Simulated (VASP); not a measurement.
Set up this calculation in VASP 6.6.1, as the native input.

```yaml
Task: single point
Functional: PBE
Potentials_or_basis: VASP PAW PBE potentials, release 64 (Mg, Sb)
Cutoff: 520 eV
k_mesh: 4 × 4 × 2
Occupations: fermi-dirac, width 0.1 eV
Spin: no spin polarisation
Dipole_correction: no
Further_INCAR_settings: ALGO = Normal; EDIFF = 1e-07; NBANDS = 16
```

The structure of Mg3Sb2 lies in POSCAR:

```
Mg3Sb2
1.0
    4.6513765300      0.0000003100      0.0000000000
   -2.3256880000      4.0282103900      0.0000000000
    0.0000000000      0.0000000000      7.3536810000
Mg Sb
3 2
Direct
    0.3218146910      0.6638471285      0.6500742961
    0.7011517612      0.3766252593      0.3781908679
   -0.0342081862     -0.0104214987     -0.0110018370
    0.3356734845      0.6751859095      0.2379840790
    0.6665706104      0.3188157194      0.7585698917
```

These files were run (other wordings do the same):

INCAR

```
SYSTEM = Mg3Sb2
  ALGO = Normal
  EDIFF = 1E-7
  ENCUT = 520
  GGA = PE
  ISIF = 2
  ISMEAR = -1
  LASPH = .TRUE.
  LCHARG = .FALSE.
  LREAL = .FALSE.
  LWAVE = .FALSE.
  NBANDS = 16
  NELM = 100
  PREC = Accurate
  SIGMA = 0.1
```

KPOINTS

```
k-points
0
G
  4 4 2
  0 0 0
```

Potentials or basis: VASP PAW PBE potentials, release 64 (Mg, Sb).

Run with:

```bash
$ cat potpaw_PBE.64/Mg/POTCAR potpaw_PBE.64/Sb/POTCAR > POTCAR
$ mpirun -np 1 vasp_std > vasp.out
```

It gave:

The pressure is -0.3 GPa, the largest force is 0.879 eV/Å and the band gap on the k mesh is 0.29 eV, indirect (least direct gap 0.78 eV).

Caveat: the k points lie up to 0.43 Å⁻¹ apart; spin-orbit coupling is left out, which moves the levels of the heavy elements.

Run time: 51 s on 1 thread of AMD EPYC 7R43 64-Core Processor (Zen 3), with other jobs on the host, peak memory 0.2 GiB.
